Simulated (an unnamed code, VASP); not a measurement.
## One calculation of Re, two programs

Contents of POSCAR:

```
Re
1.0
    2.7767253403      0.0000000000      0.0000000000
   -1.3883626701      2.4047146840      0.0000000000
    0.0000000000      0.0000000000      8.9505499596
Re
4
Direct
    0.0000000000      0.0000000000      0.0000000000
    0.3333333333      0.6666666667      0.2500000000
    0.0000000000      0.0000000000      0.5000000000
    0.6666666667      0.3333333333      0.7500000000
```

INCAR.step1

```
SYSTEM = Re
PREC = Accurate
ENCUT = 660
ISMEAR = 0
SIGMA = 0.1
LREAL = .FALSE.
LASPH = .TRUE.
NELM = 120
NBANDS = 22
GGA = PE
ALGO = Normal
EDIFF = 1E-5
LWAVE = .TRUE.
LCHARG = .FALSE.
GGA_COMPAT = .FALSE.
```

File INCAR.step2:

```
SYSTEM = Re
PREC = Accurate
ENCUT = 660
EDIFF = 1E-6
ISMEAR = 0
SIGMA = 0.1
LREAL = .FALSE.
LASPH = .TRUE.
NELM = 120
ALGO = Normal
ISIF = 2
LWAVE = .FALSE.
LCHARG = .TRUE.
METAGGA = R2SCAN
LMIXTAU = .TRUE.
LELF = .TRUE.
LVHAR = .TRUE.
NBANDS = 22
ISTART = 1
GGA_COMPAT = .FALSE.
```

KPOINTS

```
Automatic mesh
0
G
  18 18 6
  0 0 0
```

Input for the unnamed code:

```yaml
crystal:
  lattice:
    - [2.7767253403, 0.0, 0.0]
    - [-1.3883626701, 2.404714684, 0.0]
    - [0.0, 0.0, 8.9505499596]
  atoms:
    - { symbol: Re, position: [0.0, 0.0, 0.0] }
    - { symbol: Re, position: [0.3333333333, 0.6666666667, 0.25] }
    - { symbol: Re, position: [0.0, 0.0, 0.5] }
    - { symbol: Re, position: [0.6666666667, 0.3333333333, 0.75] }
basis:
  ecutwfc: 500
kpoints:
  mp_grid: { grid: [18, 18, 6] }
  band_path:
    path:
      - [[0.0, 0.0, 0.0], [0.5, 0.0, 0.0], [0.33333333, 0.33333333, 0.0], [0.0, 0.0, 0.0], [0.0, 0.0, 0.5], [0.5, 0.0, 0.5], [0.33333333, 0.33333333, 0.5], [0.0, 0.0, 0.5]]
      - [[0.5, 0.0, 0.5], [0.5, 0.0, 0.0]]
      - [[0.33333333, 0.33333333, 0.5], [0.33333333, 0.33333333, 0.0]]
    npoints: 14
hamiltonian:
  xc: r2scan
scf:
  occupations: { method: gaussian, width: 0.1 }
  n_extra_bands: 10
output:
  forces: true
  stress: true
  eigenvalues: true
  populations: true
  dos: { projected: true, de: 0.02, nscf_kmesh: { grid: [27, 27, 9] } }
  bader: true
  write_density: true
  write_potential: true
  elf: true
  volumetric_format: npy
```

Alike in both runs: task single point; functional r2SCAN; k mesh 18 × 18 × 6; occupations gaussian, width 0.1 eV; no spin polarisation.

|  | VASP | unnamed code |
| --- | --- | --- |
| version | VASP 6.6.1 | unnamed code |
| potentials or method | VASP PAW PBE potentials, release 64 (Re) | scalar-relativistic, plane waves, PAW |
| plane-wave cutoff (eV) | 660 | 500 |
| valence electrons in the cell | 28 | 60 |

The unnamed code gave:

- gap on the k mesh at the Fermi level (eV): none
- pressure (GPa): -6.4
- traceless stress, the component that is largest in VASP (GPa): 0.16

Estimate VASP's values.

gap on the k mesh at the Fermi level (eV): none; pressure (GPa): -6.4; traceless stress, the component that is largest in VASP (GPa): 0.13.

VASP's potentials were made for PBE, not for r2SCAN. A gap of «none» marks a metal or a gap that the smearing closes. VASP's potentials hold 28 valence electrons a cell and the unnamed code's 60, so a difference there can come from the potentials and not from the codes.

Spin-orbit coupling is off throughout.

How long it took:

- unnamed code: 149 s of wall time on 1 thread of an Arm Neoverse V1, started by `dft run input.yaml --threads 1 --pin off --max-ram 2560MiB --backend cpu --events-out ev --progress --plain --runs-dir out`.

Each time is that of a single run on a host shared with other jobs, which can slow it. A time includes anything else that the run computed. The unnamed code was a development build. These times show the scale of the cost.
